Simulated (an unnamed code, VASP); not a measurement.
## Mg3CdS4: VASP beside the unnamed code

The input INCAR:

```
SYSTEM = Mg3CdS4
  PREC = Accurate
  ENCUT = 600
  EDIFF = 1E-6
  ISMEAR = 0
  SIGMA = 0.1
  LREAL = .FALSE.
  LASPH = .TRUE.
  NELM = 120
  ALGO = Normal
  ISIF = 2
  LWAVE = .FALSE.
  LCHARG = .TRUE.
  GGA = PE
  LELF = .TRUE.
  LVHAR = .TRUE.
  NBANDS = 31
  GGA_COMPAT = .FALSE.
```

The input KPOINTS:

```
regular mesh
0
G
  4 4 2
  0 0 0
```

Contents of POSCAR:

```
Mg3CdS4
1.0
    3.9127152900      0.0000000000      0.0000000000
    0.0000000000      3.9127152900      0.0000000000
    0.0000000000      0.0000000000     11.0668300600
Mg Cd S
3 1 4
Direct
    0.0000000000      0.0000000000      0.7500000000
    0.0000000000      0.0000000000      0.2500000000
    0.5000000000      0.5000000000      0.5000000000
    0.5000000000      0.5000000000      0.0000000000
    0.5000000000      0.0000000000      0.1250000000
    0.0000000000      0.5000000000      0.3750000000
    0.5000000000      0.0000000000      0.6250000000
    0.0000000000      0.5000000000      0.8750000000
```

Input for the unnamed code:

```yaml
crystal:
  lattice:
    - [3.91271529, 0.0, 0.0]
    - [0.0, 3.91271529, 0.0]
    - [0.0, 0.0, 11.06683006]
  atoms:
    - { symbol: Mg, position: [0.0, 0.0, 0.75] }
    - { symbol: Mg, position: [0.0, 0.0, 0.25] }
    - { symbol: Mg, position: [0.5, 0.5, 0.5] }
    - { symbol: Cd, position: [0.5, 0.5, 0.0] }
    - { symbol: S, position: [0.5, 0.0, 0.125] }
    - { symbol: S, position: [0.0, 0.5, 0.375] }
    - { symbol: S, position: [0.5, 0.0, 0.625] }
    - { symbol: S, position: [0.0, 0.5, 0.875] }
basis:
  ecutwfc: 420
kpoints:
  mp_grid: { grid: [4, 4, 2] }
hamiltonian:
  xc: pbe
scf:
  occupations: { method: gaussian, width: 0.1 }
  lower_state_search: "off"
output:
  forces: true
  stress: true
  eigenvalues: true
```

Alike in both runs: task single point; functional PBE; k mesh 4 × 4 × 2; occupations gaussian, width 0.1 eV; no spin polarisation.

|  | VASP | unnamed code |
| --- | --- | --- |
| version | VASP 6.6.1 | unnamed code |
| potentials or method | VASP PAW PBE potentials, release 64 (Mg, Cd, S) | scalar-relativistic, plane waves, PAW |
| plane-wave cutoff (eV) | 600 | 420 |
| valence electrons in the cell | 42 | 74 |

|  | VASP | unnamed code | unnamed code less VASP |
| --- | --- | --- | --- |
| gap on the k mesh at the Fermi level (eV) | 2.98 | 2.98 | -0.005 |
| least direct gap on the mesh (eV) | 2.98 | 2.98 | -0.005 |
| pressure (GPa) | 8.8 | 8.7 | -0.07 |
| traceless stress, the component that is largest in VASP (GPa) | -0.19 | -0.19 | +0.002 |
| rms of the force components (eV/Å) | 0.348 | 0.326 | -0.0218 |

Atom by atom the forces differ by 0.022 eV/Å (rms over components). VASP's potentials hold 42 valence electrons a cell and the unnamed code's 74, so a difference there can come from the potentials and not from the codes.

Run times:

|  | VASP | unnamed code |
| --- | --- | --- |
| wall time | not given | 3.1 s |
| run on | 1 core | 1 thread |
| processor | Intel Xeon 8259CL | Intel Xeon 6975P-C (Granite Rapids) |
| launch command | `mpirun -np 1 vasp_std > vasp.out` | `dft run input.yaml --threads 1 --pin off --max-ram 2560MiB --backend cpu --events-out ev --progress --plain --runs-dir out` |

Each time is that of a single run on a shared host, so it is rough. A time includes anything else that the run computed. The unnamed code was a development build.
